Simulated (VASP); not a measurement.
# KCl (Fm-3m) in VASP: further runs, part 2 of 2

VASP 6.6.1. The steps go on from the part before.

## 3. Single point, PBE

File INCAR:

```
PREC = Accurate
ENCUT = 500
EDIFF = 1E-6
ISMEAR = 0
SIGMA = 0.01
LREAL = F
LASPH = T
NELM = 120
ALGO = Normal
ISIF = 2
LWAVE = F
LCHARG = F
GGA = PE
NBANDS = 15
GGA_COMPAT = F
```

File KPOINTS:

```
regular mesh
0
Gamma
  6 6 6
```

File POSCAR:

```
KCl
1.0
    0.0000000000      3.1908128661      3.1908128661
    3.1908128661      0.0000000000      3.1908128661
    3.1908128661      3.1908128661      0.0000000000
K Cl
1 1
Direct
    0.0000000000      0.0000000000      0.0000000000
    0.5000000000      0.5000000000      0.5000000000
```

Potentials or basis: VASP PAW PBE potentials, release 64 (K_sv, Cl).

Command:

```sh
$ cat potpaw_PBE.64/K_sv/POTCAR potpaw_PBE.64/Cl/POTCAR > POTCAR
$ mpirun -np 1 vasp_std > vasp.out
```

OUTCAR:

```text
PREC = Accurate
   ENCUT = 500
   EDIFF = 1E-6
   ISMEAR = 0
   LREAL = F
   LASPH = T
   NELM = 120
   ISIF = 2
   GGA = PE

 ion  position               nearest neighbor table
   1  0.000  0.000  0.000-   2 3.19   2 3.19   2 3.19   2 3.19   2 3.19   2 3.19
   2  0.500  0.500  0.500-   1 3.19   1 3.19   1 3.19   1 3.19   1 3.19   1 3.19

  LATTYP: Found a face centered cubic cell.
 ALAT       =     6.3816257322

  Lattice vectors:

 A1 = (   0.0000000000,   3.1908128661,   3.1908128661)
 A2 = (   3.1908128661,   0.0000000000,   3.1908128661)
 A3 = (   3.1908128661,   3.1908128661,   0.0000000000)

Analysis of symmetry for initial positions (statically):
=====================================================================
 Subroutine PRICEL returns:
 Original cell was already a primitive cell.

 Routine SETGRP: Setting up the symmetry group for a
 face centered cubic supercell.

 Subroutine GETGRP returns: Found 48 space group operations
 (whereof 48 operations were pure point group operations)
 out of a pool of 48 trial point group operations.

The static configuration has the point symmetry O_h .

Analysis of symmetry for dynamics (positions and initial velocities):
=====================================================================
 Subroutine PRICEL returns:
 Original cell was already a primitive cell.

 Routine SETGRP: Setting up the symmetry group for a
 face centered cubic supercell.

 Subroutine GETGRP returns: Found 48 space group operations
 (whereof 48 operations were pure point group operations)
 out of a pool of 48 trial point group operations.

The dynamic configuration has the point symmetry O_h .

 Subroutine INISYM returns: Found 48 space group operations
 (whereof 48 operations are pure point group operations),
 and found     1 'primitive' translations

----------------------------------------------------------------------------------------

                                     Primitive cell

  volume of cell :      64.9732

  direct lattice vectors                    reciprocal lattice vectors
     0.000000000  3.190812866  3.190812866    -0.156699882  0.156699882  0.156699882
     3.190812866  0.000000000  3.190812866     0.156699882 -0.156699882  0.156699882
     3.190812866  3.190812866  0.000000000     0.156699882  0.156699882 -0.156699882

  length of vectors
     4.512490830  4.512490830  4.512490830     0.271412157  0.271412157  0.271412157

  position of ions in fractional coordinates (direct lattice)
     0.000000000  0.000000000  0.000000000
     0.500000000  0.500000000  0.500000000

  ion indices of the primitive-cell ions
   primitive index   ion index
                 1           1
                 2           2

----------------------------------------------------------------------------------------

 KPOINTS: regular mesh

Automatic generation of k-mesh.
 Grid dimensions read from file:
 generate k-points for:    6    6    6

 Generating k-lattice:

  Cartesian coordinates                     Fractional coordinates (reciprocal lattice)
    -0.026116647  0.026116647  0.026116647     0.166666667  0.000000000  0.000000000
[... 32 lines left out ...]
   k-points           NKPTS =     16   k-points in BZ     NKDIM =     16   number of bands    NBANDS=     15
   number of dos      NEDOS =    301   number of ions     NIONS =      2
   total plane-waves  NPLWV =  46656
   dimension x,y,z NGX =    36 NGY =   36 NGZ =   36
   dimension x,y,z NGXF=    72 NGYF=   72 NGZF=   72
   ions per type =               1   1
   NGX,Y,Z   is equivalent  to a cutoff of  13.26, 13.26, 13.26 a.u.
   NGXF,Y,Z  is equivalent  to a cutoff of  26.53, 26.53, 26.53 a.u.
 SYSTEM =  unknown system
   PREC   = accura    normal or accurate (medium, high low for compatibility)
   ISTART =      0    job   : 0-new  1-cont  2-samecut
   ICHARG =      2    charge: 1-file 2-atom 10-const
   ISPIN  =      1    spin polarized calculation?
   LNONCOLLINEAR =      F non collinear calculations
   LSORBIT =      F    spin-orbit coupling
   LASPH  =      T    aspherical Exc in radial PAW
   ENCUT  =  500.0 eV  36.75 Ry    6.06 a.u.   8.23  8.23  8.23*2*pi/ulx,y,z
   NELM   =    120;   NELMIN=  2; NELMDL= -5     # of ELM steps
   EDIFF  = 0.1E-05   stopping-criterion for ELM
   LREAL  =      F    real-space projection
   EDIFFG = 0.1E-04   stopping-criterion for IOM
   NSW    =      0    number of steps for IOM
   IBRION =     -1    ionic relax: 0-MD 1-quasi-New 2-CG
   NFREE  =      0    steps in history (QN), initial steepest desc. (CG)
   ISIF   =      2    stress and relaxation
   ISYM   =      2    0-nonsym 1-usesym 2-fastsym
   POTIM  = 0.5000    time-step for ionic-motion
   TEBEG  =    0.0;   TEEND  =   0.0 temperature during run
   PSTRESS=    0.0 pullay stress
   NELECT =      16.0000    total number of electrons
   NUPDOWN=      -1.0000    fix difference up-down
   EMIN   =  10.00;   EMAX   =-10.00  energy-range for DOS
   EFERMI =   0.00;   METHOD = LEGACY
   ISMEAR =     0;   SIGMA  =   0.01  broadening in eV -4-tet -1-fermi 0-gaus
   EFERMI_NEDOS =   21; number of points for ismear=-14 and -15
   IALGO  =     38    algorithm
   IMIX   =      4    mixing-type and parameters
     AMIX     =   0.40;   BMIX     =  1.00
     AMIX_MAG =   1.60;   BMIX_MAG =  1.00
  volume/ion in A,a.u.               =      32.49       219.23
  Fermi-wavevector in a.u.,A,eV,Ry     =   1.026133  1.939109 14.326229  1.052948
  Thomas-Fermi vector in A             =   2.160009
   LORBIT       =      0    0 simple, 1 ext, 2 COOP (PROOUT), +10 PAW based schemes
   GGA     = PE    functional components
   LHFCALC =     F    Hartree Fock is set to
   AEXX    =    0.0000 exact exchange contribution
   IVDW    =     0    specifies the selected vdW correction
   LEPSILON=     F    determine dielectric tensor
   LRPA    =     F    only Hartree local field effects (RPA)
 non-spin polarized calculation
 Gauss-broadening in eV      SIGMA  =   0.01
  energy-cutoff  :      500.00
  volume of cell :       64.97
 maximum number of plane-waves:      1676
 NGX is ok and might be reduce to    36

 number of electron      15.9999998 magnetization

 Free energy of the ion-electron system (eV)
  ---------------------------------------------------
  ext. energy  EPLUGINS =         0.00000000
  ---------------------------------------------------
  free energy    TOTEN  =        -6.81078781 eV

  energy without entropy =       -6.81078781  energy(sigma->0) =       -6.81078781

 E-fermi :  -1.9469     XC(G=0):  -7.3693

 val. band max:       -2.0035836336   @ k =   0.0000   0.0000   0.0000
 cond. band min:       3.0411901520   @ k =   0.0000   0.0000   0.0000
 fundamental gap:      5.0447737856
 Fermi energy:        -1.9469242163

 k-point     1 :       0.0000    0.0000    0.0000
  band No.  band energies     occupation
      1     -29.3064      2.00000
      2     -14.0761      2.00000
      3     -12.7661      2.00000
      4     -12.7661      2.00000
      5     -12.7661      2.00000
      6      -2.0036      2.00000
      7      -2.0036      2.00000
      8      -2.0036      2.00000
      9       3.0412      0.00000
     10       6.3500      0.00000
     11       6.3500      0.00000
     12       6.3500      0.00000
     13       7.2037      0.00000
     14       7.2037      0.00000
[... 257 lines left out ...]
      2     -14.0534      2.00000
      3     -12.8676      2.00000
      4     -12.8313      2.00000
      5     -12.7156      2.00000
      6      -2.5493      2.00000
      7      -2.3953      2.00000
      8      -2.3450      2.00000
      9       5.2373      0.00000
     10       6.7931      0.00000
     11       6.8718      0.00000
     12       7.9883      0.00000
     13       8.8015      0.00000
     14       9.5344      0.00000
     15      10.0550      0.00000

------------------------ aborting loop because EDIFF is reached ----------------------------------------

  FORCE on cell =-STRESS in cart. coord.  units (eV):
  Direction    XX          YY          ZZ          XY          YZ          ZX
  --------------------------------------------------------------------------------------
  -------------------------------------------------------------------------------------
  Total        0.0035635      0.0035635      0.0035635      0.0000000      0.0000000      0.0000000
  in kB        0.0878722      0.0878722      0.0878722      0.0000000      0.0000000      0.0000000
  external PRESSURE =       0.0878722 kB  Pullay stress =       0.0000000 kB

 VOLUME and BASIS-vectors are now :
 -----------------------------------------------------------------------------
  energy-cutoff  :      500.00
  volume of cell :       64.97
      direct lattice vectors                 reciprocal lattice vectors
     0.000000000  3.190812866  3.190812866    -0.156699882  0.156699882  0.156699882
     3.190812866  0.000000000  3.190812866     0.156699882 -0.156699882  0.156699882
     3.190812866  3.190812866  0.000000000     0.156699882  0.156699882 -0.156699882

 POSITION                                       TOTAL-FORCE (eV/Angst)
 -----------------------------------------------------------------------------------
      0.00000      0.00000      0.00000        -0.000000      0.000000     -0.000000
      3.19081      3.19081      3.19081         0.000000      0.000000      0.000000
 -----------------------------------------------------------------------------------
    total drift:                                0.000000      0.000000      0.000000

  FREE ENERGIE OF THE ION-ELECTRON SYSTEM (eV)
  ---------------------------------------------------
  free  energy   TOTEN  =        -6.8107878081 eV

  energy  without entropy=       -6.8107878081  energy(sigma->0) =       -6.81078781
```

Wall time 16 s (1 thread of Intel Xeon 8481C, shared host); peak memory 0.2 GiB.

What came out:

```
Free energy            : -6.8108 eV
Pressure               : 0.0 GPa
Band gap on the k mesh : 5.04 eV
```

Levels at points of the mesh, in eV from the valence-band top:
| k point | band 5 | band 6 | band 7 | band 8 | band 9 | band 10 | band 11 | band 12 |
| --- | --- | --- | --- | --- | --- | --- | --- | --- |
| (0.00, 0.00, 0.00) | -10.76 | 0.00 | 0.00 | 0.00 | 5.04 | 8.35 | 8.35 | 8.35 |
| (0.50, 0.00, 0.00) | -10.54 | -0.98 | -0.29 | -0.29 | 7.47 | 8.43 | 10.39 | 10.39 |
| (0.50, 0.50, 0.00) | -10.81 | -0.63 | -0.21 | -0.21 | 6.56 | 8.16 | 9.82 | 10.15 |
